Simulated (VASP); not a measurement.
# NiO (rocksalt type) (Fm-3m) in VASP: a series of runs, part 2 of 2

VASP 6.6.1.

### 3 Electric field gradients, r2SCAN, collinear spin, ferromagnetic start

Input file POSCAR:

```
NiO
1.0
    0.0000000000      2.1084809203      2.1084809203
    2.1084809203      0.0000000000      2.1084809203
    2.1084809203      2.1084809203      0.0000000000
Ni O
1 1
Direct
    0.0000000000      0.0000000000      0.0000000000
    0.5000000000      0.5000000000      0.5000000000
```

Input file INCAR.step1:

```
ALGO = Normal
EDIFF = 1E-4
ENCUT = 520
GGA = PE
ISMEAR = -1
ISPIN = 2
LASPH = True
LCHARG = False
LMAXMIX = 4
LREAL = False
LWAVE = True
MAGMOM = 1.5 0
NBANDS = 19
NELM = 150
PREC = Accurate
SIGMA = 0.03
```

Input file INCAR.step2:

```
ALGO = Normal
EDIFF = 1E-8
ENCUT = 520
ISIF = 2
ISMEAR = -1
ISPIN = 2
ISTART = 1
LASPH = True
LCHARG = False
LEFG = True
LMAXMIX = 4
LMIXTAU = True
LORBIT = 11
LREAL = False
LWAVE = False
MAGMOM = 1.5 0
METAGGA = R2SCAN
NBANDS = 19
NELM = 150
PREC = Accurate
SIGMA = 0.03
```

Input file KPOINTS:

```
k-points
0
Gamma
  16 16 16
```

Potentials or basis: VASP PAW PBE potentials, release 64 (Ni, O).

On the command line:

```sh
> cat potpaw_PBE.64/Ni/POTCAR potpaw_PBE.64/O/POTCAR > POTCAR
> cp INCAR.step1 INCAR
> mpirun -np 1 vasp_std > vasp.out
> cp INCAR.step2 INCAR
> mpirun -np 1 vasp_std > vasp.out
```

OUTCAR:

```text
EDIFF = 1E-8
   ENCUT = 520
   ISIF = 2
   ISMEAR = -1
   ISPIN = 2
   ISTART = 1
   LASPH = True
   LORBIT = 11
   LREAL = False
   METAGGA = R2SCAN
   NELM = 150
   PREC = Accurate

 ion  position               nearest neighbor table
   1  0.000  0.000  0.000-   2 2.11   2 2.11   2 2.11   2 2.11   2 2.11   2 2.11
   2  0.500  0.500  0.500-   1 2.11   1 2.11   1 2.11   1 2.11   1 2.11   1 2.11

  LATTYP: Found a face centered cubic cell.
 ALAT       =     4.2169618406

  Lattice vectors:

 A1 = (   0.0000000000,   2.1084809203,   2.1084809203)
 A2 = (   2.1084809203,   0.0000000000,   2.1084809203)
 A3 = (   2.1084809203,   2.1084809203,   0.0000000000)

Analysis of symmetry for initial positions (statically):
=====================================================================
 Subroutine PRICEL returns:
 Original cell was already a primitive cell.

 Routine SETGRP: Setting up the symmetry group for a
 face centered cubic supercell.

 Subroutine GETGRP returns: Found 48 space group operations
 (whereof 48 operations were pure point group operations)
 out of a pool of 48 trial point group operations.

The static configuration has the point symmetry O_h .

Analysis of symmetry for dynamics (positions and initial velocities):
=====================================================================
 Subroutine PRICEL returns:
 Original cell was already a primitive cell.

 Routine SETGRP: Setting up the symmetry group for a
 face centered cubic supercell.

 Subroutine GETGRP returns: Found 48 space group operations
 (whereof 48 operations were pure point group operations)
 out of a pool of 48 trial point group operations.

The dynamic configuration has the point symmetry O_h .

Analysis of structural, dynamic, and magnetic symmetry:
=====================================================================
 Subroutine PRICEL returns:
 Original cell was already a primitive cell.

 Routine SETGRP: Setting up the symmetry group for a
 face centered cubic supercell.

 Subroutine GETGRP returns: Found 48 space group operations
 (whereof 48 operations were pure point group operations)
 out of a pool of 48 trial point group operations.

The overall configuration has the point symmetry O_h .

 Subroutine INISYM returns: Found 48 space group operations
 (whereof 48 operations are pure point group operations),
 and found     1 'primitive' translations

----------------------------------------------------------------------------------------

                                     Primitive cell

  volume of cell :      18.7473

  direct lattice vectors                    reciprocal lattice vectors
     0.000000000  2.108480920  2.108480920    -0.237137550  0.237137550  0.237137550
     2.108480920  0.000000000  2.108480920     0.237137550 -0.237137550  0.237137550
     2.108480920  2.108480920  0.000000000     0.237137550  0.237137550 -0.237137550

  length of vectors
     2.981842313  2.981842313  2.981842313     0.410734285  0.410734285  0.410734285

  position of ions in fractional coordinates (direct lattice)
     0.000000000  0.000000000  0.000000000
[... 109 lines left out ...]
 spin polarized calculation
  energy-cutoff  :      520.00
  volume of cell :       18.75
 maximum number of plane-waves:       531
 NGX is ok and might be reduce to    24
   NGX = 11   NGY = 11   NGZ = 11

 number of electron      16.0000015 magnetization       2.0000002

 Free energy of the ion-electron system (eV)
  ---------------------------------------------------
  ext. energy  EPLUGINS =         0.00000000
  ---------------------------------------------------
  free energy    TOTEN  =       -20.10657415 eV

  energy without entropy =      -20.10657414  energy(sigma->0) =      -20.10657414

 E-fermi :   7.4793     XC(G=0): -13.2236

 val. band max:        7.0559900682   @ k =   0.5000   0.0000   0.0000
 cond. band min:       7.8626269732   @ k =   0.0000   0.0000   0.0000
 fundamental gap:      0.8066369049
 Fermi energy:         7.4793435876

 spin component 1

 k-point     1 :       0.0000    0.0000    0.0000
  band No.  band energies     occupation
      1     -13.7165      1.00000
      2       3.1479      1.00000
      3       3.1479      1.00000
      4       4.0540      1.00000
      5       4.0541      1.00000
      6       4.0542      1.00000
[... 517 lines left out ...]
     18      34.5325      0.00000
     19      35.7447      0.00000

 [... further k-points ...]

 spin component 2

 k-point     1 :       0.0000    0.0000    0.0000
  band No.  band energies     occupation
      1     -13.1863      1.00000
      2       4.9406      1.00000
      3       4.9409      1.00000
      4       4.9410      1.00000
      5       5.1044      1.00000
      6       5.1044      1.00000
[... 517 lines left out ...]
     18      35.4885      0.00000
     19      36.7068      0.00000

 [... further k-points ...]

------------------------ aborting loop because EDIFF is reached ----------------------------------------

  FORCE on cell =-STRESS in cart. coord.  units (eV):
  Direction    XX          YY          ZZ          XY          YZ          ZX
  --------------------------------------------------------------------------------------
  -------------------------------------------------------------------------------------
  Total       -0.4801863     -0.4801863     -0.4801863      0.0000000      0.0000000     -0.0000000
  in kB      -41.0375403    -41.0375403    -41.0375403      0.0000000      0.0000000     -0.0000000
  external PRESSURE =     -41.0375403 kB  Pullay stress =       0.0000000 kB

 VOLUME and BASIS-vectors are now :
 -----------------------------------------------------------------------------
  energy-cutoff  :      520.00
  volume of cell :       18.75
      direct lattice vectors                 reciprocal lattice vectors
     0.000000000  2.108480920  2.108480920    -0.237137550  0.237137550  0.237137550
     2.108480920  0.000000000  2.108480920     0.237137550 -0.237137550  0.237137550
     2.108480920  2.108480920  0.000000000     0.237137550  0.237137550 -0.237137550

 POSITION                                       TOTAL-FORCE (eV/Angst)
 -----------------------------------------------------------------------------------
      0.00000      0.00000      0.00000        -0.000000      0.000000     -0.000000
      2.10848      2.10848      2.10848         0.000000     -0.000000      0.000000
 -----------------------------------------------------------------------------------
    total drift:                                0.000000     -0.000000     -0.000000

  FREE ENERGIE OF THE ION-ELECTRON SYSTEM (eV)
  ---------------------------------------------------
  free  energy   TOTEN  =       -20.1065741453 eV

  energy  without entropy=      -20.1065741412  energy(sigma->0) =      -20.10657414

 Electric field gradients (V/A^2)
---------------------------------------------------------------------
 ion       V_xx      V_yy      V_zz      V_xy      V_xz      V_yz
---------------------------------------------------------------------
   1       0.000     0.000    -0.000    -0.003    -0.003    -0.003
   2      -0.000     0.000    -0.000    -0.002    -0.002    -0.002
---------------------------------------------------------------------

 Electric field gradients after diagonalization (V/A^2)
 (convention: |V_zz| > |V_xx| > |V_yy|)
----------------------------------------------------------------------
 ion       V_xx      V_yy      V_zz     asymmetry (V_yy - V_xx)/ V_zz
----------------------------------------------------------------------
   1       0.003     0.003    -0.005       0.000
   2       0.002     0.002    -0.004       0.000
----------------------------------------------------------------------

           NMR quadrupolar parameters

 Cq : quadrupolar parameter    Cq=e*Q*V_zz/h
 eta: asymmetry parameters     (V_yy - V_xx)/ V_zz
 Q  : nuclear electric quadrupole moment in mb (millibarn)
----------------------------------------------------------------------
 ion       Cq(MHz)       eta       Q (mb)
----------------------------------------------------------------------
   1      -0.000       0.000       1.000
   2      -0.000       0.000       1.000
----------------------------------------------------------------------

 total charge

# of ion       s       p       d       tot
------------------------------------------
    1        0.327   0.397   8.153   8.877
    2        1.555   3.479   0.000   5.034
--------------------------------------------------
tot          1.882   3.876   8.153  13.911

 magnetization (x)

# of ion       s       p       d       tot
------------------------------------------
    1        0.011   0.011   1.673   1.696
    2        0.027   0.246   0.000   0.274
--------------------------------------------------
tot          0.038   0.258   1.673   1.969
```

It took 2.4 min on 1 thread of Intel Xeon 6975P-C (Granite Rapids), shared host; peak memory 0.21 GiB.

Results:

```
Free energy                                           : -20.1066 eV
Pressure                                              : -4.1 GPa
Band gap on the k mesh                                : 0.81 eV (least direct gap 1.71 eV)
Net moment                                            : 2.00 μB per cell
Site moments                                          : Ni +1.70; O +0.27 μB
Largest electric field gradient by atom               : zero within the noise of the run
Valence electrons inside the program's atomic spheres : Ni 8.88; O 5.03
```

Caveat: the cell stands under tension; the PAW data sets were made with another functional, which shifts forces and pressure a little; a cell with one magnetic atom can't hold antiferromagnetic order, which such compounds often take. A k mesh can miss the band edges.
